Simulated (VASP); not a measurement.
Write the native input for VASP 6.6.1 that does the following.

- Task: single point
- Functional: PBEsol
- Potentials or basis: VASP PAW PBE potentials, release 64 (Al, Ru_pv)
- Cutoff: 500 eV
- k mesh: 6 × 6 × 6
- Occupations: gaussian, width 0.1 eV
- Spin: no spin polarisation
- Dipole correction: no
- Further INCAR settings: ALGO = Normal; EDIFF = 1e-06; NBANDS = 16

The structure of AlRu lies in POSCAR:

```
AlRu
1.0
    2.9916000000      0.0000000000      0.0000000000
    0.0000000000      2.9916000000      0.0000000000
    0.0000000000      0.0000000000      2.9916000000
Al Ru
1 1
Direct
    0.0000000000      0.0000000000      0.0000000000
    0.5000000000      0.5000000000      0.5000000000
```

The input as run:

INCAR

```
ALGO = Normal
EDIFF = 1E-6
ENCUT = 500
GGA = PS
GGA_COMPAT = F
ISIF = 2
ISMEAR = 0
LASPH = T
LCHARG = F
LREAL = F
LWAVE = F
NBANDS = 16
NELM = 120
PREC = Accurate
SIGMA = 0.1
```

KPOINTS

```
k-points
0
Gamma
  6 6 6
```

Potentials or basis: VASP PAW PBE potentials, release 64 (Al, Ru_pv).

The run is started by

```sh
$ cat potpaw_PBE.64/Al/POTCAR potpaw_PBE.64/Ru_pv/POTCAR > POTCAR
$ mpirun -np 1 vasp_std > vasp.out
```

It gave:

| Quantity | Value |
| --- | --- |
| Pressure | -3.3 GPa |
| Band gap on the k mesh | zero (an odd number of electrons rules out a gap without spin polarisation) |

Caveat: the cell stands under tension; the PAW data sets were made with another functional, which shifts forces and pressure a little.

Wall time 6.3 s on 1 thread of Intel Xeon 8481C, on a shared host, peak memory 0.14 GiB.
